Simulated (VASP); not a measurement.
# GaCuSe2 (I-42d) in VASP: single point with PBE

Aim: the single point of GaCuSe2 with PBE.

All numbers are computed with VASP 6.6.1; they aren't measurements. Logs are shortened: lines on timing, memory, paths and dates and some standing lists are left out, and cuts for length are marked.

## 1. The cell of the first run

The structure is tetragonal, space group I-42d (No. 122). Conventional cell: a = 5.670 Å, b = 5.670 Å, c = 11.259 Å, α = 90.00°, β = 90.00°, γ = 90.00°. Ga (site symmetry -4) has 4 Se at 2.47 Å within 3.3 Å. Within 3.2 Å of Cu (site symmetry -4) lie 4 Se at 2.43 Å. Within 3.2 Å of Se (site symmetry 2) lie 2 Cu at 2.43 Å and 2 Ga at 2.47 Å.

## 2. Single point, PBE

INCAR

```
SYSTEM = GaCuSe2
  ALGO = Normal
  EDIFF = 1E-6
  ENCUT = 600
  GGA = PE
  GGA_COMPAT = .FALSE.
  ISIF = 2
  ISMEAR = 0
  LASPH = .TRUE.
  LCHARG = .TRUE.
  LELF = .TRUE.
  LREAL = .FALSE.
  LVHAR = .TRUE.
  LWAVE = .FALSE.
  NBANDS = 46
  NELM = 120
  PREC = Accurate
  SIGMA = 0.01
```

KPOINTS

```
k-points
0
G
  10 10 10
  0 0 0
```

POSCAR

```
GaCuSe2
1.0
   -2.8351400333      2.8351400333      5.6295640476
    2.8351400333     -2.8351400333      5.6295640476
    2.8351400333      2.8351400333     -5.6295640476
Ga Cu Se
2 2 4
Direct
    0.2500000000      0.7500000000      0.5000000000
    0.5000000000      0.5000000000      0.0000000000
    0.7500000000      0.2500000000      0.5000000000
    0.0000000000      0.0000000000      0.0000000000
    0.1187558625      0.1250000000      0.4937558625
    0.8750000000      0.3687558625      0.9937558625
    0.3750000000      0.8812441375      0.0062441375
    0.6312441375      0.6250000000      0.5062441375
```

Potentials or basis: VASP PAW PBE potentials, release 64 (Ga_d, Cu, Se).

Launch:

```sh
cat potpaw_PBE.64/Ga_d/POTCAR potpaw_PBE.64/Cu/POTCAR potpaw_PBE.64/Se/POTCAR > POTCAR
mpirun -np 1 vasp_std > vasp.out
```

OUTCAR:

```text
SYSTEM = GaCuSe2
   EDIFF = 1E-6
   ENCUT = 600
   GGA = PE
   ISIF = 2
   ISMEAR = 0
   LASPH = .TRUE.
   LREAL = .FALSE.
   NELM = 120
   PREC = Accurate

 ion  position               nearest neighbor table
   1  0.250  0.750  0.500-   7 2.47   8 2.47   5 2.47   6 2.47
   2  0.500  0.500  0.000-   8 2.47   7 2.47   6 2.47   5 2.47
   3  0.750  0.250  0.500-   7 2.43   8 2.43   5 2.43   6 2.43
   4  0.000  0.000  0.000-   7 2.43   8 2.43   5 2.43   6 2.43
   5  0.119  0.125  0.494-   3 2.43   4 2.43   2 2.47   1 2.47
   6  0.875  0.369  0.994-   3 2.43   4 2.43   1 2.47   2 2.47
   7  0.375  0.881  0.006-   3 2.43   4 2.43   2 2.47   1 2.47
   8  0.631  0.625  0.506-   3 2.43   4 2.43   1 2.47   2 2.47

  LATTYP: Found a body centered tetragonal cell.
 ALAT       =     5.6702800666
 C/A-ratio  =     1.9856387979

  Lattice vectors:

 A1 = (  -2.8351400333,   2.8351400333,   5.6295640476)
 A2 = (   2.8351400333,  -2.8351400333,   5.6295640476)
 A3 = (   2.8351400333,   2.8351400333,  -5.6295640476)

Analysis of symmetry for initial positions (statically):
=====================================================================
 Subroutine PRICEL returns:
 Original cell was already a primitive cell.

 Routine SETGRP: Setting up the symmetry group for a
 body centered tetragonal supercell.

 Subroutine GETGRP returns: Found  8 space group operations
 (whereof  4 operations were pure point group operations)
 out of a pool of 16 trial point group operations.

The static configuration has the point symmetry S_4 .
 The point group associated with its full space group is D_2d.

Analysis of symmetry for dynamics (positions and initial velocities):
=====================================================================
 Subroutine PRICEL returns:
 Original cell was already a primitive cell.

 Routine SETGRP: Setting up the symmetry group for a
 body centered tetragonal supercell.

 Subroutine GETGRP returns: Found  8 space group operations
 (whereof  4 operations were pure point group operations)
 out of a pool of 16 trial point group operations.

The dynamic configuration has the point symmetry S_4 .
 The point group associated with its full space group is D_2d.

 Subroutine INISYM returns: Found  8 space group operations
 (whereof  4 operations are pure point group operations),
 and found     1 'primitive' translations

[... 112 lines left out ...]
   ISIF   =      2    stress and relaxation
   ISYM   =      2    0-nonsym 1-usesym 2-fastsym
   POTIM  = 0.5000    time-step for ionic-motion
   TEBEG  =    0.0;   TEEND  =   0.0 temperature during run
   PSTRESS=    0.0 pullay stress
   NELECT =      72.0000    total number of electrons
   NUPDOWN=      -1.0000    fix difference up-down
   EMIN   =  10.00;   EMAX   =-10.00  energy-range for DOS
   EFERMI =   0.00;   METHOD = LEGACY
   ISMEAR =     0;   SIGMA  =   0.01  broadening in eV -4-tet -1-fermi 0-gaus
   EFERMI_NEDOS =   21; number of points for ismear=-14 and -15
   IALGO  =     38    algorithm
   IMIX   =      4    mixing-type and parameters
     AMIX     =   0.40;   BMIX     =  1.00
     AMIX_MAG =   1.60;   BMIX_MAG =  1.00
  volume/ion in A,a.u.               =      22.63       152.68
  Fermi-wavevector in a.u.,A,eV,Ry     =   1.203994  2.275219 19.723034  1.449602
  Thomas-Fermi vector in A             =   2.339732
   LORBIT       =      0    0 simple, 1 ext, 2 COOP (PROOUT), +10 PAW based schemes
   GGA     = PE    functional components
   LHFCALC =     F    Hartree Fock is set to
   AEXX    =    0.0000 exact exchange contribution
   IVDW    =     0    specifies the selected vdW correction
   LEPSILON=     F    determine dielectric tensor
   LRPA    =     F    only Hartree local field effects (RPA)
 non-spin polarized calculation
 Gauss-broadening in eV      SIGMA  =   0.01
  energy-cutoff  :      600.00
  volume of cell :      181.00
 maximum number of plane-waves:      6062
   NGX = 27   NGY = 27   NGZ = 27

 number of electron      71.9999978 magnetization

 Free energy of the ion-electron system (eV)
  ---------------------------------------------------
  ext. energy  EPLUGINS =         0.00000000
  ---------------------------------------------------
  free energy    TOTEN  =       -31.12914255 eV

  energy without entropy =      -31.12913610  energy(sigma->0) =      -31.12913933

 E-fermi :   3.6841     XC(G=0):  -9.4550

 val. band max:        3.6766539022   @ k =   0.0000   0.0000   0.0000
 cond. band min:       3.6916053487   @ k =   0.0000   0.0000   0.0000
 fundamental gap:      0.0149514465
 Fermi energy:         3.6841296259

 k-point     1 :       0.0000    0.0000    0.0000
  band No.  band energies     occupation
      1     -11.7930      2.00000
      2     -11.7908      2.00000
      3     -11.7908      2.00000
      4     -11.6688      2.00000
      5     -11.6557      2.00000
      6     -11.6557      2.00000
[... 1165 lines left out ...]
     45       9.0199      0.00000
     46       9.6476      0.00000

 [... further k-points ...]

------------------------ aborting loop because EDIFF is reached ----------------------------------------

  FORCE on cell =-STRESS in cart. coord.  units (eV):
  Direction    XX          YY          ZZ          XY          YZ          ZX
  --------------------------------------------------------------------------------------
  -------------------------------------------------------------------------------------
  Total        0.2703950      0.2703950      0.2629953      0.0000000     -0.0000000      0.0000000
  in kB        2.3934563      2.3934563      2.3279557      0.0000000     -0.0000000      0.0000000
  external PRESSURE =       2.3716227 kB  Pullay stress =       0.0000000 kB

 VOLUME and BASIS-vectors are now :
 -----------------------------------------------------------------------------
  energy-cutoff  :      600.00
  volume of cell :      181.00
      direct lattice vectors                 reciprocal lattice vectors
    -2.835140033  2.835140033  5.629564048     0.000000000  0.176358132  0.088816824
     2.835140033 -2.835140033  5.629564048     0.176358132  0.000000000  0.088816824
     2.835140033  2.835140033 -5.629564048     0.176358132  0.176358132  0.000000000

 POSITION                                       TOTAL-FORCE (eV/Angst)
 -----------------------------------------------------------------------------------
      2.83514      0.00000      2.81478        -0.000000      0.000000     -0.000000
      0.00000      0.00000      5.62956         0.000000     -0.000000      0.000000
      0.00000      2.83514      2.81478         0.000000     -0.000000     -0.000000
      0.00000      0.00000      0.00000         0.000000      0.000000      0.000000
      1.41757      1.38216     -1.40739         0.000000      0.014022     -0.000000
      1.38216      4.25271      1.40739         0.014022      0.000000     -0.000000
      1.45298     -1.41757      7.03696        -0.014022     -0.000000     -0.000000
      1.41757      1.45298      4.22217        -0.000000     -0.014022     -0.000000
 -----------------------------------------------------------------------------------
    total drift:                                0.000001      0.000001      0.000001

  FREE ENERGIE OF THE ION-ELECTRON SYSTEM (eV)
  ---------------------------------------------------
  free  energy   TOTEN  =       -31.1291425524 eV

  energy  without entropy=      -31.1291360997  energy(sigma->0) =      -31.12913933
```

stdout:

```text
POSCAR found type information on POSCAR GaCuSe
 POSCAR found :  3 types and       8 ions
 scaLAPACK will be used
 LDA part: xc-table for (Slater+PW92), standard interpolation
 POSCAR, INCAR and KPOINTS ok, starting setup
 FFT: planning ... GRIDC
 FFT: planning ... GRID_SOFT
 FFT: planning ... GRID
 WAVECAR not read
 entering main loop
```

Run time: 41 min. Hardware: 1 thread of Intel Xeon 8259CL, shared host; peak memory 1.1 GiB.

What came out:

```yaml
Free_energy: -31.1291 eV
Pressure: 0.2 GPa
Largest_force: 0.014 eV/Å
Band_gap_on_the_k_mesh: 0.01 eV
```

Forces on the atoms (eV/Å):
```
Ga   0.000  0.000  0.000
Ga   0.000  0.000  0.000
Cu   0.000  0.000  0.000
Cu   0.000  0.000  0.000
Se   0.000  0.014  0.000
Se   0.014  0.000  0.000
Se  -0.014  0.000  0.000
Se   0.000 -0.014  0.000
```

Caveat: semilocal functionals underestimate gaps, and a narrow one can read as zero.
